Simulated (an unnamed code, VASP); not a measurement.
## One calculation of MgS, two programs

```
Mg S
1.0
     0.00000    2.65350    2.65350
     2.65350    0.00000    2.65350
     2.65350    2.65350    0.00000
Mg S
1 1
Direct
  0.00000 0.00000 0.00000
  0.50000 0.50000 0.50000
```

Alike in both runs: functional r2SCAN; k mesh 10 × 10 × 10; occupations fermi-dirac, width 0.02 eV; no spin polarisation.

The unnamed code relaxed the structure, and its values are those at the end. VASP's run is a single point on that final structure, the one shown.

```csv
,VASP,unnamed code
version,VASP 6.6.1,unnamed code
potentials or method,"VASP PAW PBE potentials, release 64 (Mg_sv, S)",PAW plane waves
plane-wave cutoff (eV),920,500
valence electrons in the cell,16,16
```

The unnamed code gave:

```
gap on the k mesh at the Fermi level (eV) : 3.34
pressure (GPa)                            : -4.1
```

Question: What did VASP give for the same quantities?

Answer: gap on the k mesh at the Fermi level (eV): 3.37; pressure (GPa): -4.2.

VASP's potentials were made for PBE, not for r2SCAN. The functional is the same, so the differences come from potentials, cutoffs and numerics. The unnamed code's warnings: stress scf threshold loose.

How long it took:

|  | unnamed code | VASP |
| --- | --- | --- |
| wall time | 2 s | not given |
| run on | 2 threads | 1 core |
| processor | AMD EPYC 9R45 (Zen 5) | Intel Xeon Platinum 8259CL (Skylake/Cascade Lake) |
| launch command | `dft run input.yaml --threads 2 --pin off --max-ram 5632MiB --backend cpu --events-out ev --progress --plain --runs-dir out` | `mpirun -np 1 vasp_std > vasp.out` |

Each time is that of a single run on a shared host, so it is rough. The unnamed code's time covers its whole relaxation. The unnamed code was a development build.
